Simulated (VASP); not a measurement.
Runs of VASP 6.6.1 on Bi. The structure is that of space group I4/mmm (No. 139), or close to it. The cells are those of the table. 

```tsv
cell	further INCAR settings	gap on the mesh (eV)	pressure (GPa)
a = 3.459 Å, angles 116.0, 116.0, 97.0°, 1 atom	ALGO = Fast; EDIFF = 1e-06; NBANDS = 14	none	-4.0
a = 3.423 Å, angles 107.5, 107.5, 113.5°, 1 atom	ALGO = Fast; EDIFF = 1e-07; NBANDS = 14	none	-4.3
a = 3.477 Å, angles 105.7, 105.7, 117.3°, 1 atom	ALGO = Fast; EDIFF = 1e-07; NBANDS = 14	none	-5.6
a = 3.630 Å, angles 123.4, 123.4, 84.2°, 1 atom	ALGO = Fast; EDIFF = 1e-07; NBANDS = 14	none	(b)
a = 3.534 Å, angles 118.4, 118.4, 92.7°, 1 atom	ALGO = Fast; EDIFF = 1e-06; NBANDS = 14	none	-5.7
a = 3.478 Å, angles 113.7, 113.7, 101.2°, 1 atom	ALGO = Fast; EDIFF = 1e-06; NBANDS = 14	none	-5.7
a = 3.465 Å, angles 107.5, 107.5, 113.5°, 1 atom	ALGO = Fast; EDIFF = 1e-07; NBANDS = 14	none	(a)
```

Alike in all rows: task single point; level PBEsol+D3(BJ); potentials or basis VASP PAW PBE potentials, release 64 (Bi_d); no spin polarisation; k mesh 18 × 18 × 18; cutoff (eV) 520; smearing gaussian 0.15 eV.

Q: Estimate the missing entries.

A: (a) -5.8; (b) -5.5.

Caveats: the cell stands under tension; the PAW data sets were made with another functional, which shifts forces and pressure a little; spin-orbit coupling is left out, which moves the levels of the heavy elements.

A k mesh can miss the band edges, and the runs leave out spin-orbit coupling on Bi.

A gap of «none» marks levels without a gap at the run's occupations.

Cost: 7 timed runs behind this (PBEsol+D3(BJ) single point) took 3.1 to 4.7 min of wall time each (median 3.2 min), on one MPI rank of Intel Xeon Platinum 8375C (Ice Lake). Launch command: `mpirun -np 1 vasp_std > vasp.out`. The hosts were shared with other jobs.
